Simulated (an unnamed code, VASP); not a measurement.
**One calculation of LiCl, two programs**

```
CELL_PARAMETERS angstrom
3.96001 -3.96001 0.00000
3.96001 3.96001 0.00000
0.00000 0.00000 5.60030
ATOMIC_POSITIONS crystal
Li 0.50000 0.50000 0.00000
Li 0.00000 0.00000 0.00000
Cl 0.75000 0.25000 0.75000
Cl 0.25000 0.75000 0.25000
```

Change from the starting cell: ordered vacancies on the cation sites of cuprite (Cmme, No. 67).

Alike in both runs: task single point; functional PBE; k mesh 4 × 4 × 4; occupations gaussian, width 0.1 eV; no spin polarisation.

|  | VASP | unnamed code |
| --- | --- | --- |
| version | VASP 6.6.1 | unnamed code |
| potentials or method | VASP PAW PBE potentials, release 64 (Li_sv, Cl) | scalar-relativistic, plane waves, PAW |
| plane-wave cutoff (eV) | 520 | 420 |
| valence electrons in the cell | 20 | 20 |

VASP gave:

* gap on the k mesh at the Fermi level (eV): 4.24
* least direct gap on the mesh (eV): 4.25
* rms of the force components (eV/Å): 0.342

Problem. What did the unnamed code give for the same quantities?

Solution. gap on the k mesh at the Fermi level (eV): 4.23; least direct gap on the mesh (eV): 4.25; rms of the force components (eV/Å): 0.343.

Atom by atom the forces differ by 0.001 eV/Å (rms over components).

Noted on VASP's run: the cutoff is under 1.25 times that of the potentials, so the pressure is a little rough.

Run times:

|  | VASP | unnamed code |
| --- | --- | --- |
| wall time | not given | 3.1 s |
| run on | 1 core | 1 thread |
| processor | Intel Xeon 6975P-C (Granite Rapids) | Arm Neoverse V1 |
| launch command | `mpirun -np 1 vasp_std > vasp.out` | `dft run input.yaml --threads 1 --pin off --max-ram 2048MiB --backend cpu --events-out ev --progress --plain --runs-dir out` |

Each time is that of a single run on a host shared with other jobs, which can slow it. A time includes anything else that the run computed. The unnamed code was a development build. These times show the scale of the cost.
